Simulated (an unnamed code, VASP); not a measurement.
## ScInS3: VASP beside the unnamed code

File INCAR:

```
  ALGO = Normal
  EDIFF = 1E-7
  EDIFFG = -0.01
  ENCUT = 600
  GGA = PE
  IBRION = 2
  ISIF = 3
  ISMEAR = 0
  LASPH = True
  LCHARG = False
  LREAL = False
  LWAVE = False
  NELM = 80
  NSW = 100
  PREC = Accurate
  SIGMA = 0.1
```

File KPOINTS:

```
k-points
0
Gamma
  8 8 8
```

The input POSCAR:

```
ScInS3
1.0
    4.9512318100      0.0000000000      0.0000000000
    0.0000000000      4.9512318100      0.0000000000
    0.0000000000      0.0000000000      4.9512318100
Sc In S
1 1 3
Direct
    0.0000000000      0.0000000000      0.0000000000
    0.5000000000      0.5000000000      0.5000000000
    0.0000000000      0.5000000000      0.5000000000
    0.5000000000      0.0000000000      0.5000000000
    0.5000000000      0.5000000000      0.0000000000
```

Input for the unnamed code:

```yaml
crystal:
  lattice:
    - [4.95123181, 0.0, 0.0]
    - [0.0, 4.95123181, 0.0]
    - [0.0, 0.0, 4.95123181]
  atoms:
    - { symbol: Sc, position: [0.0, 0.0, 0.0] }
    - { symbol: In, position: [0.5, 0.5, 0.5] }
    - { symbol: S, position: [0.0, 0.5, 0.5] }
    - { symbol: S, position: [0.5, 0.0, 0.5] }
    - { symbol: S, position: [0.5, 0.5, 0.0] }
basis:
  ecutwfc: 420
kpoints:
  mp_grid: { grid: [8, 8, 8] }
hamiltonian:
  xc: pbe
scf:
  occupations: { method: gaussian, width: 0.1 }
output:
  forces: true
  stress: true
  eigenvalues: true
  write_density: true
  write_potential: true
  elf: true
  volumetric_format: npy
relax:
  adjacent_minimum: "off"
  f_tol: 0.01
  max_steps: 80
  cell: { stress_tol: 0.05 }
```

Change from the starting cell: species swapped into the Ca3GeN type (Pm-3m, No. 221).

Alike in both runs: task relaxation of cell and atoms; functional PBE; k mesh 8 × 8 × 8; occupations gaussian, width 0.1 eV; no spin polarisation.

```csv
,VASP,unnamed code
version,VASP 6.6.1,unnamed code
potentials or method,"VASP PAW PBE potentials, release 64 (Sc_sv, In_d, S)","scalar-relativistic, plane waves, PAW"
plane-wave cutoff (eV),600,420
valence electrons in the cell,42,42
```

```tsv
	VASP	unnamed code	unnamed code less VASP
gap on the k mesh at the Fermi level, each at its own relaxed structure (eV)	none	none	-
relaxed volume (Å³/atom)	24.05	24.04	-0.008
relaxed length of the cell vector where the two differ most in proportion (Å)	4.936	4.935	-0.0006
```

A gap of «none» marks a metal or a gap that the smearing closes.

Time and hardware:

|  | VASP | unnamed code |
| --- | --- | --- |
| wall time | not given | 56 s |
| run on | 1 core | 1 thread |
| processor | Intel Xeon 8259CL | Intel Xeon at 2.5 GHz (Skylake/Cascade Lake) |
| launch command | `mpirun -np 1 vasp_std > vasp.out` | `dft run input.yaml --threads 1 --pin off --max-ram 2560MiB --backend cpu --events-out ev --progress --plain --runs-dir out` |

Each run was timed once on a shared host, so it is rough. The unnamed code's time covers its whole relaxation, of 3 steps. The unnamed code was a development build. These times show the scale of the cost.
